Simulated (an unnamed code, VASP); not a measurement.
# PtSO: VASP beside the unnamed code

```
Pt O S
1.0
     3.44320    0.00000    0.00000
    -1.72160    2.98190    0.00000
     0.00000    0.00000   29.10783
Pt O S
1 1 1
Direct
  0.00000 0.00000 0.31182
  0.33333 0.66667 0.34306
  0.66667 0.33333 0.27271
```

Change from the starting cell: hydrostatic strain +3.0%.

Alike in both runs: task single point; functional r2SCAN; k mesh 12 × 12 × 1; no spin polarisation.

|  | VASP | unnamed code |
| --- | --- | --- |
| version | VASP 6.6.1 | unnamed code |
| potentials or method | VASP PAW PBE potentials, release 64 (Pt, O, S) | plane waves, PAW |
| plane-wave cutoff (eV) | 520 | 500 |
| occupations | gaussian, width 0.01 eV | fixed |
| valence electrons in the cell | 22 | 30 |

VASP gave:

| Item | Value |
| --- | --- |
| gap on the k mesh at the Fermi level (eV) | 1.52 |
| rms of the force components (eV/Å) | 0.021 |

Q: Which values does the unnamed code return?

A: gap on the k mesh at the Fermi level (eV): 1.55; rms of the force components (eV/Å): 0.000.

VASP's potentials were made for PBE, not for r2SCAN. Atom by atom the forces differ by 0.020 eV/Å (rms over components). VASP's potentials hold 22 valence electrons a cell and the unnamed code's 30, so a difference there can come from the potentials and not from the codes.

Spin-orbit coupling is off throughout.

Run times:

|  | VASP | unnamed code |
| --- | --- | --- |
| wall time | not given | 8.7 s |
| run on | 1 core | 4 threads |
| processor | Intel Xeon 6975P-C (Granite Rapids) | Arm Neoverse V2 |
| launch command | `mpirun -np 1 vasp_std > vasp.out` | `dft run input.yaml --threads 4 --pin off --max-ram 5529MiB --backend cpu --events-out ev --progress --plain --runs-dir out` |

Each run was timed once on a shared host, so it is rough. A run may also have computed things that aren't shown. The unnamed code was a development build.
